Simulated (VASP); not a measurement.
Input of a VASP 6.6.1 run:

File INCAR:

```
SYSTEM = Ta3WN2
PREC = Accurate ; ENCUT = 600
EDIFF = 1E-6 ; ISMEAR = 0
SIGMA = 0.1 ; LREAL = .FALSE.
LASPH = .TRUE. ; NELM = 100
ALGO = Normal ; ISIF = 3
LWAVE = .FALSE. ; LCHARG = .FALSE.
GGA = PE ; IBRION = 2
NSW = 100 ; EDIFFG = -0.01
```

KPOINTS

```
regular mesh
0
G
  14 14 4
  0 0 0
```

The input POSCAR:

```
Ta3WN2
1.0
    2.7358267954      0.0000000000      0.0000000000
    0.0000000000      2.7358267954      0.0000000000
    0.0000000000      0.0000000000     10.4435195600
Ta W N
3 1 2
Direct
    0.0000000000      0.0000000000      0.7310704807
    0.0000000000      0.0000000000      0.2689295193
    0.5000000000      0.5000000000      0.5000000000
    0.0000000000      0.0000000000      0.0000000000
    0.5000000000      0.5000000000      0.8793837976
    0.5000000000      0.5000000000      0.1206162024
```

Potentials or basis: VASP PAW PBE potentials, release 64 (Ta_pv, W_sv, N).

Command:

```bash
$ cat potpaw_PBE.64/Ta_pv/POTCAR potpaw_PBE.64/W_sv/POTCAR potpaw_PBE.64/N/POTCAR > POTCAR
$ mpirun -np 1 vasp_std > vasp.out
```

Q: Estimate the band gap on the k mesh.

A: Zero (an odd number of electrons rules out a gap without spin polarisation).

Q: Estimate the relaxed cell.

A: a = 2.740 Å, b = 2.740 Å, c = 10.422 Å, α = 90.00°, β = 90.00°, γ = 90.00°.

Final structure:
```
Ta W N
1.0
     2.73982    0.00000    0.00000
     0.00000    2.73982    0.00000
     0.00000    0.00000   10.42244
Ta W N
3 1 2
Direct
  0.00000 0.00000 0.73049
  0.00000 0.00000 0.26951
  0.50000 0.50000 0.50000
  0.00000 0.00000 0.00000
  0.50000 0.50000 0.87838
  0.50000 0.50000 0.12162
```

Caveat: spin-orbit coupling is left out, which moves the levels of the heavy elements.

Timing: the PBE cell relaxation behind this (6 atoms in its input) took 15 min of wall time on one MPI rank of Intel Xeon Platinum 8488C (Sapphire Rapids). The host was shared, so the time is rough.
